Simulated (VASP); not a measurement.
# WS2 (w_r2.pb) in VASP: single point with PBEsol+D3(BJ)

Aim: the single point of WS2 (w_r2.pb) with PBEsol+D3(BJ).

Program: VASP 6.6.1. These are calculated values, not measurements. Logs are shortened: lines on timing, memory, paths and dates and some standing lists are left out, and cuts for length are marked.

### Step 1. The cell of the first run

The cell holds a slab with vacuum, 3 atoms: a = 3.124 Å, b = 3.124 Å, c = 25.070 Å, α = 90.00°, β = 90.00°, γ = 120.00°.

### Step 2. Single point, PBEsol+D3(BJ)

The input, INCAR:

```
SYSTEM = WS2
PREC = Accurate
ENCUT = 400
EDIFF = 1E-6
ISMEAR = 0
SIGMA = 0.04
LREAL = .False.
LASPH = .True.
NELM = 120
ALGO = Normal
ISIF = 2
LWAVE = .False.
LCHARG = .False.
LDIPOL = .True.
IDIPOL = 3
DIPOL = 0.5 0.5 0.615
GGA = PS
IVDW = 12
NBANDS = 20
GGA_COMPAT = .False.
NELMDL = -8
```

The input, KPOINTS:

```
regular mesh
0
Gamma
  12 12 1
  0 0 0
```

The input, POSCAR:

```
WS2
1.0
    3.1238467834      0.0000000000      0.0000000000
   -1.5619233917      2.7053306720      0.0000000000
    0.0000000000      0.0000000000     25.0698154913
S W
2 1
Direct
    0.6666666667      0.3333333333      0.5495858678
    0.6666666667      0.3333333333      0.6782877434
    0.3333333333      0.6666666667      0.6162503234
```

Potentials or basis: VASP PAW PBE potentials, release 64 (S, W_sv).

Started as:

```console
> cat potpaw_PBE.64/S/POTCAR potpaw_PBE.64/W_sv/POTCAR > POTCAR
> mpirun -np 1 vasp_std > vasp.out
```

OUTCAR:

```text
SYSTEM = WS2
   PREC = Accurate
   ENCUT = 400
   EDIFF = 1E-6
   ISMEAR = 0
   LREAL = .False.
   LASPH = .True.
   NELM = 120
   ISIF = 2
   GGA = PS
   IVDW = 12
   NELMDL = -8
 IVDW          = 12

 ion  position               nearest neighbor table
   1  0.667  0.333  0.550-   3 2.46   3 2.46   3 2.46
   2  0.667  0.333  0.678-   3 2.38   3 2.38   3 2.38
   3  0.333  0.667  0.616-   2 2.38   2 2.38   2 2.38   1 2.46   1 2.46   1 2.46

  LATTYP: Found a hexagonal cell.
 ALAT       =     3.1238467834
 C/A-ratio  =     8.0253025291

  Lattice vectors:

 A1 = (   3.1238467834,   0.0000000000,   0.0000000000)
 A2 = (  -1.5619233917,   2.7053306720,   0.0000000000)
 A3 = (   0.0000000000,   0.0000000000,  25.0698154913)

Analysis of symmetry for initial positions (statically):
=====================================================================
 Subroutine PRICEL returns:
 Original cell was already a primitive cell.

 Routine SETGRP: Setting up the symmetry group for a
 hexagonal supercell.

 Subroutine GETGRP returns: Found  6 space group operations
 (whereof  6 operations were pure point group operations)
 out of a pool of 24 trial point group operations.

The static configuration has the point symmetry C_3v.

Analysis of symmetry for dynamics (positions and initial velocities):
=====================================================================
 Subroutine PRICEL returns:
 Original cell was already a primitive cell.

 Routine SETGRP: Setting up the symmetry group for a
 hexagonal supercell.

 Subroutine GETGRP returns: Found  6 space group operations
 (whereof  6 operations were pure point group operations)
 out of a pool of 24 trial point group operations.

The dynamic configuration has the point symmetry C_3v.

 Subroutine INISYM returns: Found  6 space group operations
 (whereof  6 operations are pure point group operations),
 and found     1 'primitive' translations

----------------------------------------------------------------------------------------

                                     Primitive cell

  volume of cell :     211.8660

  direct lattice vectors                    reciprocal lattice vectors
     3.123846783  0.000000000  0.000000000     0.320118133  0.184820290  0.000000000
    -1.561923392  2.705330672  0.000000000     0.000000000  0.369640580  0.000000000
     0.000000000  0.000000000 25.069815491     0.000000000  0.000000000  0.039888606

  length of vectors
     3.123846783  3.123846783 25.069815491     0.369640580  0.369640580  0.039888606

  position of ions in fractional coordinates (direct lattice)
     0.666666667  0.333333333  0.549585868
     0.666666667  0.333333333  0.678287743
     0.333333333  0.666666667  0.616250323

  ion indices of the primitive-cell ions
   primitive index   ion index
                 1           1
                 2           2
                 3           3

----------------------------------------------------------------------------------------

 KPOINTS: regular mesh

Automatic generation of k-mesh.
 Grid dimensions read from file:
 generate k-points for:   12   12    1

 Generating k-lattice:

  Cartesian coordinates                     Fractional coordinates (reciprocal lattice)
     0.026676511  0.015401691  0.000000000     0.083333333 -0.000000000  0.000000000
     0.000000000  0.030803382  0.000000000     0.000000000  0.083333333  0.000000000
     0.000000000  0.000000000  0.039888606     0.000000000  0.000000000  1.000000000

  Length of vectors
     0.030803382  0.030803382  0.039888606

  Shift w.r.t. Gamma in fractional coordinates (k-lattice)
     0.000000000  0.000000000  0.000000000

 Subroutine IBZKPT returns following result:
 ===========================================

 Found     19 irreducible k-points:

 Following reciprocal coordinates:
            Coordinates               Weight
  0.000000  0.000000  0.000000      1.000000
  0.083333 -0.000000  0.000000      6.000000
  0.166667 -0.000000  0.000000      6.000000
  0.250000 -0.000000  0.000000      6.000000
  0.333333 -0.000000  0.000000      6.000000
  0.416667 -0.000000  0.000000      6.000000
[... 11 lines left out ...]
  0.333333  0.250000  0.000000     12.000000
  0.333333  0.333333  0.000000      2.000000
   k-points           NKPTS =     19   k-points in BZ     NKDIM =     19   number of bands    NBANDS=     20
   number of dos      NEDOS =    301   number of ions     NIONS =      3
   total plane-waves  NPLWV =  67200
   dimension x,y,z NGX =    20 NGY =   20 NGZ =  168
   dimension x,y,z NGXF=    40 NGYF=   40 NGZF=  336
   ions per type =               2   1
   NGX,Y,Z   is equivalent  to a cutoff of  10.64, 10.64, 11.14 a.u.
   NGXF,Y,Z  is equivalent  to a cutoff of  21.29, 21.29, 22.28 a.u.
 SYSTEM =  WS2
   PREC   = accura    normal or accurate (medium, high low for compatibility)
   ISTART =      0    job   : 0-new  1-cont  2-samecut
   ICHARG =      2    charge: 1-file 2-atom 10-const
   ISPIN  =      1    spin polarized calculation?
   LNONCOLLINEAR =      F non collinear calculations
   LSORBIT =      F    spin-orbit coupling
   LASPH  =      T    aspherical Exc in radial PAW
   ENCUT  =  400.0 eV  29.40 Ry    5.42 a.u.   5.09  5.09 40.88*2*pi/ulx,y,z
   NELM   =    120;   NELMIN=  2; NELMDL= -8     # of ELM steps
   EDIFF  = 0.1E-05   stopping-criterion for ELM
   LREAL  =      F    real-space projection
   EDIFFG = 0.1E-04   stopping-criterion for IOM
   NSW    =      0    number of steps for IOM
   IBRION =     -1    ionic relax: 0-MD 1-quasi-New 2-CG
   NFREE  =      0    steps in history (QN), initial steepest desc. (CG)
   ISIF   =      2    stress and relaxation
   ISYM   =      2    0-nonsym 1-usesym 2-fastsym
   POTIM  = 0.5000    time-step for ionic-motion
   TEBEG  =    0.0;   TEEND  =   0.0 temperature during run
   PSTRESS=    0.0 pullay stress
   NELECT =      26.0000    total number of electrons
   NUPDOWN=      -1.0000    fix difference up-down
   EMIN   =  10.00;   EMAX   =-10.00  energy-range for DOS
   EFERMI =   0.00;   METHOD = LEGACY
   ISMEAR =     0;   SIGMA  =   0.04  broadening in eV -4-tet -1-fermi 0-gaus
   EFERMI_NEDOS =   21; number of points for ismear=-14 and -15
   IALGO  =     38    algorithm
   IMIX   =      4    mixing-type and parameters
     AMIX     =   0.40;   BMIX     =  1.00
     AMIX_MAG =   1.60;   BMIX_MAG =  1.00
  volume/ion in A,a.u.               =      70.62       476.58
  Fermi-wavevector in a.u.,A,eV,Ry     =   0.813540  1.537368  9.004978  0.661847
  Thomas-Fermi vector in A             =   1.923284
   LORBIT       =      0    0 simple, 1 ext, 2 COOP (PROOUT), +10 PAW based schemes
   GGA     = PS    functional components
   LHFCALC =     F    Hartree Fock is set to
   AEXX    =    0.0000 exact exchange contribution
   IVDW    =    12    specifies the selected vdW correction
   LEPSILON=     F    determine dielectric tensor
   LRPA    =     F    only Hartree local field effects (RPA)
 non-spin polarized calculation
 Gauss-broadening in eV      SIGMA  =   0.04
  energy-cutoff  :      400.00
  volume of cell :      211.87
 maximum number of plane-waves:      3875
   NGX = 11   NGY = 11   NGZ = 81

 dipolmoment           0.000000      0.000000     -0.004597 electrons x Angstroem

 number of electron      26.0000001 magnetization

 dipolmoment           0.000000      0.000000      0.002255 electrons x Angstroem

 Free energy of the ion-electron system (eV)
  ---------------------------------------------------
  ext. energy  EPLUGINS =         0.00000000
  ---------------------------------------------------
  free energy    TOTEN  =       -25.16236106 eV

  energy without entropy =      -25.16236106  energy(sigma->0) =      -25.16236106

 E-fermi :  -2.1118     XC(G=0):  -3.1762

 val. band max:       -2.5270366643   @ k =   0.3333   0.3333   0.0000
 cond. band min:      -0.7206738604   @ k =   0.1667   0.1667   0.0000
 fundamental gap:      1.8063628040
 Fermi energy:        -2.1117867095

 k-point     1 :       0.0000    0.0000    0.0000
  band No.  band energies     occupation
      1     -76.4581      2.00000
      2     -40.7357      2.00000
      3     -40.5066      2.00000
      4     -40.5066      2.00000
      5     -17.3572      2.00000
      6     -15.8052      2.00000
[... 12 lines left out ...]
     19       2.8273      0.00000
     20       3.1435      0.00000

 k-point     2 :       0.0833   -0.0000    0.0000
  band No.  band energies     occupation
      1     -76.4566      2.00000
      2     -40.7309      2.00000
      3     -40.5341      2.00000
      4     -40.5130      2.00000
      5     -17.2354      2.00000
      6     -15.7536      2.00000
[... 12 lines left out ...]
     19       2.9751      0.00000
     20       3.3804      0.00000

 k-point     3 :       0.1667   -0.0000    0.0000
  band No.  band energies     occupation
      1     -76.4526      2.00000
      2     -40.7175      2.00000
      3     -40.6086      2.00000
      4     -40.5303      2.00000
      5     -16.8879      2.00000
      6     -15.6060      2.00000
[... 12 lines left out ...]
     19       3.3959      0.00000
     20       3.8434      0.00000

 k-point     4 :       0.2500   -0.0000    0.0000
  band No.  band energies     occupation
      1     -76.4472      2.00000
      2     -40.7101      2.00000
      3     -40.6979      2.00000
      4     -40.5540      2.00000
      5     -16.3694      2.00000
      6     -15.3851      2.00000
[... 314 lines left out ...]
 k-point    18 :       0.3333    0.2500    0.0000
  band No.  band energies     occupation
      1     -76.4343      2.00000
      2     -40.8360      2.00000
      3     -40.7176      2.00000
      4     -40.6552      2.00000
      5     -14.9081      2.00000
      6     -14.5949      2.00000
[... 12 lines left out ...]
     19       5.2749      0.00000
     20       6.6284      0.00000

 k-point    19 :       0.3333    0.3333    0.0000
  band No.  band energies     occupation
      1     -76.4336      2.00000
      2     -40.8027      2.00000
      3     -40.7677      2.00000
      4     -40.6527      2.00000
      5     -14.8312      2.00000
      6     -14.5131      2.00000
[... 12 lines left out ...]
     19       4.7361      0.00000
     20       6.8159      0.00000

------------------------ aborting loop because EDIFF is reached ----------------------------------------

 vacuum level on the upper side and lower side of the slab       (xc-potential included)         0.016        -0.031

 Edisp (eV)   -0.75239

 E8    (eV) :    -0.5071

  FORCE on cell =-STRESS in cart. coord.  units (eV):
  Direction    XX          YY          ZZ          XY          YZ          ZX
  --------------------------------------------------------------------------------------
  -------------------------------------------------------------------------------------
  Total      -0.76559    -0.76559    -2.44622     0.00000     0.00000     0.00000
  in kB      -5.78958    -5.78958   -18.49882     0.00000     0.00000     0.00000
  external pressure =      -10.03 kB  Pullay stress =        0.00 kB

 VOLUME and BASIS-vectors are now :
 -----------------------------------------------------------------------------
  energy-cutoff  :      400.00
  volume of cell :      211.87
      direct lattice vectors                 reciprocal lattice vectors
     3.123846783  0.000000000  0.000000000     0.320118133  0.184820290  0.000000000
    -1.561923392  2.705330672  0.000000000     0.000000000  0.369640580  0.000000000
     0.000000000  0.000000000 25.069815491     0.000000000  0.000000000  0.039888606

 POSITION                                       TOTAL-FORCE (eV/Angst)
 -----------------------------------------------------------------------------------
      1.56192      0.90178     13.77802        -0.000000      0.000000      1.619872
      1.56192      0.90178     17.00455        -0.000000     -0.000000      0.185657
     -0.00000      1.80355     15.44928         0.000000      0.000000     -1.805529
 -----------------------------------------------------------------------------------
    total drift:                                0.000000     -0.000000      0.000206

  FREE ENERGIE OF THE ION-ELECTRON SYSTEM (eV)
  ---------------------------------------------------
  free  energy   TOTEN  =       -25.9147485878 eV

  energy  without entropy=      -25.9147485878  energy(sigma->0) =      -25.91474859

 vacuum level on the upper side and lower side of the slab         3.131         3.083
```

Run time: 60 s. Hardware: 1 thread of AMD EPYC 9R45 (Zen 5), shared host; peak memory 0.22 GiB.

Results:

| Quantity | Value |
| --- | --- |
| Free energy | -25.9147 eV |
| Largest force | 1.806 eV/Å |
| Band gap on the k mesh | 1.81 eV, indirect (least direct gap 2.14 eV) |
| Dispersion energy per atom | -0.251 eV |

Forces on the atoms (eV/Å):
```
S    0.000  0.000  1.620
S    0.000  0.000  0.186
W    0.000  0.000 -1.806
```

Caveat: the PAW data sets were made with another functional, which shifts forces and pressure a little; spin-orbit coupling is left out, which moves the levels of the heavy elements.
